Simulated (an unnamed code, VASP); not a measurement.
**Two plane-wave programs on BeAl3**

```
Be Al
1.0
     2.81125    0.00000    0.00000
     0.00000    8.35690    0.00000
     0.00000    0.00000    5.05175
Be Al
2 6
Direct
  0.00000 0.50000 0.70010
  0.50000 0.50000 0.04734
  0.50000 0.30785 0.45111
  0.00000 0.26093 0.96867
  0.50000 0.00000 0.77810
  0.00000 0.00000 0.30692
  0.50000 0.69215 0.45111
  0.00000 0.73907 0.96867
```

Change from the starting cell: the structure that the rattled cell fell into.

Alike in both runs: functional PBE; k mesh 14 × 6 × 8; occupations gaussian, width 0.1 eV; no spin polarisation.

The unnamed code relaxed the structure, and its values are those at the end. VASP's run is a single point on that final structure, the one shown.

```csv
,VASP,unnamed code
version,VASP 6.6.1,unnamed code
potentials or method,"VASP PAW PBE potentials, release 64 (Be, Al)","scalar-relativistic, plane waves, PAW"
plane-wave cutoff (eV),520,420
valence electrons in the cell,22,22
```

```tsv
	VASP	unnamed code	unnamed code less VASP
gap on the k mesh at the Fermi level (eV)	none	none	-
pressure (GPa)	0.0	0.0	+0.01
```

A gap of «none» marks a metal or a gap that the smearing closes.

How long it took:

|  | unnamed code | VASP |
| --- | --- | --- |
| wall time | 6.1 min | not given |
| run on | 1 thread | 1 core |
| processor | Arm Neoverse N1 | virtual AMD Turin |
| launch command | `dft run input.yaml --threads 1 --pin off --max-ram 2048MiB --backend cpu --events-out ev --progress --plain --runs-dir out` | `mpirun -np 1 vasp_std > vasp.out` |

Each time is that of a single run on a host shared with other jobs, which can slow it. The unnamed code's time covers its whole relaxation, of 5 steps. The unnamed code was a development build. These times show the scale of the cost.
